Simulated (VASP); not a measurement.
# MgSn2N2 (P-6m2) in VASP: single point with PBE

Aim: the single point of MgSn2N2 with PBE.

Program: VASP 6.6.1. These are calculated values, not measurements. Logs are shortened: lines on timing, memory, paths and dates and some standing lists are left out, and cuts for length are marked.

## 1. The cell of the first run

It takes space group P-6m2 (No. 187, hexagonal). Conventional cell: a = 4.182 Å, b = 4.182 Å, c = 6.128 Å, α = 90.00°, β = 90.00°, γ = 120.00°. Mg (site symmetry -6m2) has 5 Sn at 2.41 to 3.06 Å and 6 N at 2.80 Å within 3.2 Å. Within 4.0 Å of Sn (site symmetry -6m2) lie 6 N at 2.92 Å and 2 Mg at 3.06 Å and 6 Sn at 3.90 Å. Within 3.2 Å of Sn (site symmetry -6m2) lie 3 Mg at 2.41 Å and 6 N at 2.80 Å. Within 3.7 Å of N (site symmetry 3m) lie 6 Sn at 2.80 to 2.92 Å and 3 Mg at 2.80 Å and 2 N at 2.83 to 3.30 Å.

The cell was generated, and may not be a known phase.

## 2. Single point, PBE

Input file INCAR:

```
SYSTEM = MgSn2N2
ALGO = Normal
EDIFF = 1E-6
ENCUT = 600
GGA = PE
GGA_COMPAT = .FALSE.
ISIF = 2
ISMEAR = 0
LASPH = .TRUE.
LCHARG = .FALSE.
LREAL = .FALSE.
LWAVE = .FALSE.
NBANDS = 28
NELM = 120
PREC = Accurate
SIGMA = 0.15
```

Input file KPOINTS:

```
k-points
0
G
  3 3 2
  0 0 0
```

Input file POSCAR:

```
MgSn2N2
1.0
    4.1815974280      0.0000000029      0.0000000000
   -2.0907987166      3.6213695996      0.0000000000
    0.0000000000      0.0000000000      6.1282728075
Mg Sn N
1 2 2
Direct
    0.0000000000      0.0000000000      0.5000000000
    0.0000000000      0.0000000000      0.0000000000
    0.3333333333      0.6666666667      0.5000000000
    0.6666666667      0.3333333333      0.2690940063
    0.6666666667      0.3333333333      0.7309059937
```

Potentials or basis: VASP PAW PBE potentials, release 64 (Mg, Sn_d, N).

On the command line:

```bash
$ cat potpaw_PBE.64/Mg/POTCAR potpaw_PBE.64/Sn_d/POTCAR potpaw_PBE.64/N/POTCAR > POTCAR
$ mpirun -np 1 vasp_std > vasp.out
```

OUTCAR:

```text
SYSTEM = MgSn2N2
   EDIFF = 1E-6
   ENCUT = 600
   GGA = PE
   ISIF = 2
   ISMEAR = 0
   LASPH = .TRUE.
   LREAL = .FALSE.
   NELM = 120
   PREC = Accurate

 ion  position               nearest neighbor table
   1  0.000  0.000  0.500-   3 2.41   3 2.41   3 2.41   2 3.06   2 3.06
   2  0.000  0.000  0.000-   1 3.06   1 3.06
   3  0.333  0.667  0.500-   1 2.41   1 2.41   1 2.41
   4  0.667  0.333  0.269-
   5  0.667  0.333  0.731-

  LATTYP: Found a hexagonal cell.
 ALAT       =     4.1815974280
 C/A-ratio  =     1.4655339049

  Lattice vectors:

 A1 = (   4.1815974280,   0.0000000029,   0.0000000000)
 A2 = (  -2.0907987166,   3.6213695996,   0.0000000000)
 A3 = (   0.0000000000,   0.0000000000,   6.1282728075)

Analysis of symmetry for initial positions (statically):
=====================================================================
 Subroutine PRICEL returns:
 Original cell was already a primitive cell.

 Routine SETGRP: Setting up the symmetry group for a
 hexagonal supercell.

 Subroutine GETGRP returns: Found 12 space group operations
 (whereof 12 operations were pure point group operations)
 out of a pool of 24 trial point group operations.

The static configuration has the point symmetry D_3h.

Analysis of symmetry for dynamics (positions and initial velocities):
=====================================================================
 Subroutine PRICEL returns:
 Original cell was already a primitive cell.

 Routine SETGRP: Setting up the symmetry group for a
 hexagonal supercell.

 Subroutine GETGRP returns: Found 12 space group operations
 (whereof 12 operations were pure point group operations)
 out of a pool of 24 trial point group operations.

The dynamic configuration has the point symmetry D_3h.

 Subroutine INISYM returns: Found 12 space group operations
 (whereof 12 operations are pure point group operations),
 and found     1 'primitive' translations

----------------------------------------------------------------------------------------

                                     Primitive cell

  volume of cell :      92.8011

  direct lattice vectors                    reciprocal lattice vectors
     4.181597428  0.000000003  0.000000000     0.239143059  0.138069310  0.000000000
    -2.090798717  3.621369600  0.000000000    -0.000000000  0.276138619  0.000000000
     0.000000000  0.000000000  6.128272808     0.000000000  0.000000000  0.163178114

  length of vectors
[... 71 lines left out ...]
   EDIFFG = 0.1E-04   stopping-criterion for IOM
   NSW    =      0    number of steps for IOM
   IBRION =     -1    ionic relax: 0-MD 1-quasi-New 2-CG
   NFREE  =      0    steps in history (QN), initial steepest desc. (CG)
   ISIF   =      2    stress and relaxation
   ISYM   =      2    0-nonsym 1-usesym 2-fastsym
   POTIM  = 0.5000    time-step for ionic-motion
   TEBEG  =    0.0;   TEEND  =   0.0 temperature during run
   PSTRESS=    0.0 pullay stress
   NELECT =      40.0000    total number of electrons
   NUPDOWN=      -1.0000    fix difference up-down
   EMIN   =  10.00;   EMAX   =-10.00  energy-range for DOS
   EFERMI =   0.00;   METHOD = LEGACY
   ISMEAR =     0;   SIGMA  =   0.15  broadening in eV -4-tet -1-fermi 0-gaus
   EFERMI_NEDOS =   21; number of points for ismear=-14 and -15
   IALGO  =     38    algorithm
   IMIX   =      4    mixing-type and parameters
     AMIX     =   0.40;   BMIX     =  1.00
     AMIX_MAG =   1.60;   BMIX_MAG =  1.00
  volume/ion in A,a.u.               =      18.56       125.25
  Fermi-wavevector in a.u.,A,eV,Ry     =   1.236641  2.336913 20.807143  1.529282
  Thomas-Fermi vector in A             =   2.371241
   LORBIT       =      0    0 simple, 1 ext, 2 COOP (PROOUT), +10 PAW based schemes
   GGA     = PE    functional components
   LHFCALC =     F    Hartree Fock is set to
   AEXX    =    0.0000 exact exchange contribution
   IVDW    =     0    specifies the selected vdW correction
   LEPSILON=     F    determine dielectric tensor
   LRPA    =     F    only Hartree local field effects (RPA)
 non-spin polarized calculation
 Gauss-broadening in eV      SIGMA  =   0.15
  energy-cutoff  :      600.00
  volume of cell :       92.80
 maximum number of plane-waves:      3120
 NGX is ok and might be reduce to    36

 number of electron      39.9999989 magnetization

 Free energy of the ion-electron system (eV)
  ---------------------------------------------------
  ext. energy  EPLUGINS =         0.00000000
  ---------------------------------------------------
  free energy    TOTEN  =       -18.21547739 eV

  energy without entropy =      -18.18484496  energy(sigma->0) =      -18.20016117

 E-fermi :   6.0727     XC(G=0): -10.0564

 val. band max:        5.9202590921   @ k =   0.3333  -0.0000   0.0000
 cond. band min:       6.0921103000   @ k =   0.3333   0.3333   0.0000
 fundamental gap:      0.1718512079
 Fermi energy:         6.0726688563

 k-point     1 :       0.0000    0.0000    0.0000
  band No.  band energies     occupation
      1     -16.3969      2.00000
      2     -16.3969      2.00000
      3     -16.2790      2.00000
      4     -16.2396      2.00000
      5     -16.2396      2.00000
      6     -15.8403      2.00000
[... 175 lines left out ...]
     27      11.2901      0.00000
     28      12.9396      0.00000

------------------------ aborting loop because EDIFF is reached ----------------------------------------

  FORCE on cell =-STRESS in cart. coord.  units (eV):
  Direction    XX          YY          ZZ          XY          YZ          ZX
  --------------------------------------------------------------------------------------
  -------------------------------------------------------------------------------------
  Total        0.0057225      0.0057225     -0.2139833     -0.0000000     -0.0000000      0.0000000
  in kB        0.0987977      0.0987977     -3.6943442     -0.0000000     -0.0000000      0.0000000
  external PRESSURE =      -1.1655829 kB  Pullay stress =       0.0000000 kB

 VOLUME and BASIS-vectors are now :
 -----------------------------------------------------------------------------
  energy-cutoff  :      600.00
  volume of cell :       92.80
      direct lattice vectors                 reciprocal lattice vectors
     4.181597428  0.000000003  0.000000000     0.239143059  0.138069310  0.000000000
    -2.090798717  3.621369600  0.000000000    -0.000000000  0.276138619  0.000000000
     0.000000000  0.000000000  6.128272808     0.000000000  0.000000000  0.163178114

 POSITION                                       TOTAL-FORCE (eV/Angst)
 -----------------------------------------------------------------------------------
      0.00000      0.00000      3.06414        -0.000000      0.000000      0.000000
      0.00000      0.00000      0.00000        -0.000000      0.000000      0.000000
     -0.00000      2.41425      3.06414         0.000000      0.000000      0.000000
      2.09080      1.20712      1.64908         0.000000     -0.000000      0.004041
      2.09080      1.20712      4.47919         0.000000     -0.000000     -0.004041
 -----------------------------------------------------------------------------------
    total drift:                               -0.000000      0.000000     -0.000000

  FREE ENERGIE OF THE ION-ELECTRON SYSTEM (eV)
  ---------------------------------------------------
  free  energy   TOTEN  =       -18.2154773877 eV

  energy  without entropy=      -18.1848449553  energy(sigma->0) =      -18.20016117
```

stdout:

```text
POSCAR found type information on POSCAR MgSnN
 POSCAR found :  3 types and       5 ions
 scaLAPACK will be used
 LDA part: xc-table for (Slater+PW92), standard interpolation
 POSCAR, INCAR and KPOINTS ok, starting setup
 FFT: planning ... GRIDC
 FFT: planning ... GRID_SOFT
 FFT: planning ... GRID
 WAVECAR not read
 entering main loop
```

Run time: 24 s. Hardware: 1 thread of Intel Xeon 8481C, shared host; peak memory 0.24 GiB.

What came out:

| Property | Result |
| --- | --- |
| Free energy | -18.2155 eV |
| Pressure | -0.1 GPa |
| Largest force | 0.004 eV/Å |
| Band gap on the k mesh | zero (bands 20 and 21 overlap by 0.39 eV) |

Forces in eV/Å, atoms in the order of the input:
```
Mg   0.000  0.000  0.000
Sn   0.000  0.000  0.000
Sn   0.000  0.000  0.000
N    0.000  0.000  0.004
N    0.000  0.000 -0.004
```

Caveat: the k points lie up to 0.58 Å⁻¹ apart; semilocal functionals underestimate gaps, and a narrow one can read as zero; spin-orbit coupling is left out, which moves the levels of the heavy elements.

The gap in the log of VASP goes by the Fermi energy; the results here count the filled bands.